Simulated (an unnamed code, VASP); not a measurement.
## One calculation of K2S, two programs

Contents of INCAR:

```
SYSTEM = K2S
PREC = Accurate ; ENCUT = 500
EDIFF = 1E-6 ; ISMEAR = 0
SIGMA = 0.05 ; LREAL = .False.
LASPH = .True. ; NELM = 120
ALGO = Normal ; ISIF = 2
LWAVE = .False. ; LCHARG = .False.
GGA = PE ; NBANDS = 19
GGA_COMPAT = .False.
```

KPOINTS

```
Automatic mesh
0
Gamma
  4 4 4
  0 0 0
```

Contents of POSCAR:

```
K2S
1.0
    0.0000000000      3.6954997636      3.6954997636
    3.6954997636      0.0000000000      3.6954997636
    3.6954997636      3.6954997636      0.0000000000
K S
2 1
Direct
    0.2500000000      0.2500000000      0.2500000000
    0.7500000000      0.7500000000      0.7500000000
    0.0000000000      0.0000000000      0.0000000000
```

Input for the unnamed code:

```yaml
crystal:
  lattice:
    - [0.0, 3.6954997636, 3.6954997636]
    - [3.6954997636, 0.0, 3.6954997636]
    - [3.6954997636, 3.6954997636, 0.0]
  atoms:
    - { symbol: K, position: [0.25, 0.25, 0.25] }
    - { symbol: K, position: [0.75, 0.75, 0.75] }
    - { symbol: S, position: [0.0, 0.0, 0.0] }
basis:
  ecutwfc: 420
  ecutrho_ratio: 4
kpoints:
  mp_grid: { grid: [4, 4, 4] }
hamiltonian:
  xc: pbe
scf:
  occupations: { method: gaussian, width: 0.05 }
output:
  forces: true
  stress: true
  eigenvalues: true
  populations: true
  write_density: true
  write_potential: true
  elf: true
  volumetric_format: npy
```

Alike in both runs: task single point; functional PBE; k mesh 4 × 4 × 4; occupations gaussian, width 0.05 eV; no spin polarisation.

```csv
,VASP,unnamed code
version,VASP 6.6.1,unnamed code
potentials or method,"VASP PAW PBE potentials, release 64 (K_sv, S)","scalar-relativistic, plane waves, PAW"
plane-wave cutoff (eV),500,420
valence electrons in the cell,24,24
```

|  | VASP | unnamed code | unnamed code less VASP |
| --- | --- | --- | --- |
| gap on the k mesh at the Fermi level (eV) | 2.39 | 2.40 | +0.002 |
| least direct gap on the mesh (eV) | 2.59 | 2.60 | +0.003 |
| pressure (GPa) | 0.6 | 0.6 | -0.03 |

With one functional, cell and mesh, what is left measures potentials, basis and numerics.

Time and hardware:

- unnamed code: 0.48 s of wall time on 4 threads of an Arm Neoverse V2, started by `dft run input.yaml --threads 4 --pin off --max-ram 8192MiB --backend cpu --events-out ev --progress --plain --runs-dir out`.

Each time is that of a single run on a shared host, so it is rough. A time includes anything else that the run computed. The unnamed code was a development build. These times show the scale of the cost.
